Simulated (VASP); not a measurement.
**Pd: electric field gradients with PBE**

Pd:

```xyz
1
Lattice="0.0000 1.9838 1.9449 1.9838 0.0000 1.9449 1.9838 1.9838 0.0000" Properties=species:S:1:pos:R:3 pbc="T T T"
Pd    0.0000    0.0000    0.0000
```

This cell differs from its parent crystal: equal xx and yy strain of +2 %.

- Program: VASP 6.6.1
- Task: electric field gradients
- Functional: PBE
- Potentials or basis: VASP PAW PBE potentials, release 64 (Pd)
- Cutoff: 520 eV
- k mesh: 18 × 18 × 18
- Occupations: fermi-dirac, width 0.05 eV
- Spin: no spin polarisation
- Dipole correction: no
- Further INCAR settings: ALGO = Normal; EDIFF = 1e-08; NBANDS = 11

- Pressure: -0.1 GPa
- Band gap on the k mesh: zero (bands 5 and 6 overlap by 1.51 eV)
- Largest electric field gradient by atom: Pd +2.6 V/Å²

Stress tensor (GPa, compression positive):
```
-0.45  0.00  0.00
 0.00 -0.45  0.00
 0.00  0.00  0.49
```

Levels at points of the mesh, in eV from the Fermi level:
```csv
k point,band 1,band 2,band 3,band 4,band 5,band 6,band 7,band 8,band 9,band 10
"(0.00, 0.00, 0.00)",-6.85,-2.73,-2.73,-2.56,-1.25,-1.07,17.18,21.59,21.59,22.03
"(0.50, 0.00, 0.00)",-5.01,-2.80,-2.63,-0.07,0.01,1.10,7.03,16.51,20.53,20.97
"(0.50, 0.50, 0.00)",-5.08,-4.81,-0.06,0.27,0.27,3.61,10.74,12.77,12.77,20.81
"(0.50, 0.00, 0.50)",-5.08,-4.81,-0.06,0.20,0.32,3.23,10.22,13.08,13.19,21.15
```

Electric field gradients, principal values (V/Å²):
```tsv
atom	least	middle	greatest (by size)
1 Pd	-1.304	-1.304	2.608
```

Run time: 72 s on 1 thread of Intel(R) Xeon(R) Platinum 8259CL CPU @ 2.50GHz (Skylake/Cascade Lake), with other jobs on the host, peak memory 0.21 GiB.

Caveat: the cell differs from its parent crystal (equal xx and yy strain of +2 %); without QUAD_EFG the Cq values of the log hold for a quadrupole moment of 1 mb, not for the nuclei.
